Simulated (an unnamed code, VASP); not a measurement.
Re: VASP beside the unnamed code

```
Re
1.0
     2.73755    0.00000    0.00000
    -1.36877    2.37079    0.00000
     0.00000    0.00000    4.41681
Re
2
Direct
  0.33333 0.66667 0.25000
  0.66667 0.33333 0.75000
```

Alike in both runs: functional LDA; k mesh 18 × 18 × 10; occupations gaussian, width 0.1 eV; no spin polarisation.

The unnamed code relaxed the structure, and its values are those at the end. VASP's run is a single point on that final structure, the one shown.

```csv
,VASP,unnamed code
version,VASP 6.6.1,unnamed code
potentials or method,"VASP PAW LDA potentials, release 64 (Re_sv_GW)","scalar-relativistic, plane waves, PAW"
plane-wave cutoff (eV),560,420
valence electrons in the cell,30,30
```

The unnamed code gave:

```
gap on the k mesh at the Fermi level (eV) : none
pressure (GPa)                            : 0.0
```

Problem. Estimate VASP's values.

Solution. gap on the k mesh at the Fermi level (eV): none; pressure (GPa): -0.1.

The unnamed code warns that its potentials were made for another functional, while VASP's fit it. LDA's correlation is that of Perdew and Zunger in VASP and of Perdew and Wang (1992) in the unnamed code. A gap of «none» marks a metal or a gap that the smearing closes.

Neither program's run includes spin-orbit coupling.

Run times:

|  | VASP | unnamed code |
| --- | --- | --- |
| wall time | not given | 9 s |
| run on | 1 core | 2 threads |
| processor | Intel Xeon Platinum 8375C (Ice Lake) | AMD EPYC 7R13 (Zen 3) |
| launch command | `mpirun -np 1 vasp_std > vasp.out` | `dft run input.yaml --threads 2 --pin off --max-ram 32768MiB --backend cpu --events-out ev --progress --plain --runs-dir out` |

Each time is that of a single run on a host shared with other jobs, which can slow it. The unnamed code's time covers its whole relaxation, of 4 steps. The unnamed code was a development build. These times show the scale of the cost.
